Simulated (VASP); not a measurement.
A run of VASP 6.6.1 is set up as follows.

Contents of POSCAR:

```
V
1.0
   -1.4988666745      1.4988666745      1.4988666745
    1.4988666745     -1.4988666745      1.4988666745
    1.4988666745      1.4988666745     -1.4988666745
V
1
Direct
    0.0000000000      0.0000000000      0.0000000000
```

INCAR.step1

```
SYSTEM = V
PREC = Accurate
ENCUT = 520
EDIFF = 1E-6
ISMEAR = -1
SIGMA = 0.05
LREAL = .FALSE.
LASPH = .TRUE.
NELM = 150
ALGO = Normal
ISIF = 2
LWAVE = .FALSE.
LCHARG = .TRUE.
ISPIN = 2
MAGMOM = 1.5
LMAXMIX = 4
GGA = PE
NBANDS = 16
```

File KPOINTS.step1:

```
Automatic mesh
0
G
  16 16 16
  0 0 0
```

File INCAR.step2:

```
SYSTEM = V
PREC = Accurate
ENCUT = 520
EDIFF = 1E-6
ISMEAR = -5
SIGMA = 0.05
LREAL = .FALSE.
LASPH = .TRUE.
NELM = 150
ALGO = Normal
ISIF = 2
LWAVE = .FALSE.
LCHARG = .FALSE.
ISPIN = 2
MAGMOM = 1.5
LORBIT = 10
LMAXMIX = 4
GGA = PE
NEDOS = 2001
ICHARG = 11
```

File KPOINTS.step2:

```
Automatic mesh
0
G
  24 24 24
  0 0 0
```

Potentials or basis: VASP PAW PBE potentials, release 64 (V_sv).

The run is started by

```bash
$ cat potpaw_PBE.64/V_sv/POTCAR > POTCAR
$ cp INCAR.step1 INCAR
$ cp KPOINTS.step1 KPOINTS
$ mpirun -np 1 vasp_std > vasp.out
$ cp INCAR.step2 INCAR
$ cp KPOINTS.step2 KPOINTS
$ mpirun -np 1 vasp_std > vasp.out
```

Predict the net moment.

0.00 μB per cell.

Cost: the VASP run behind this needed 3 min on one MPI rank of AMD EPYC 7R43 (Zen 3). The host was shared, so the time is rough.
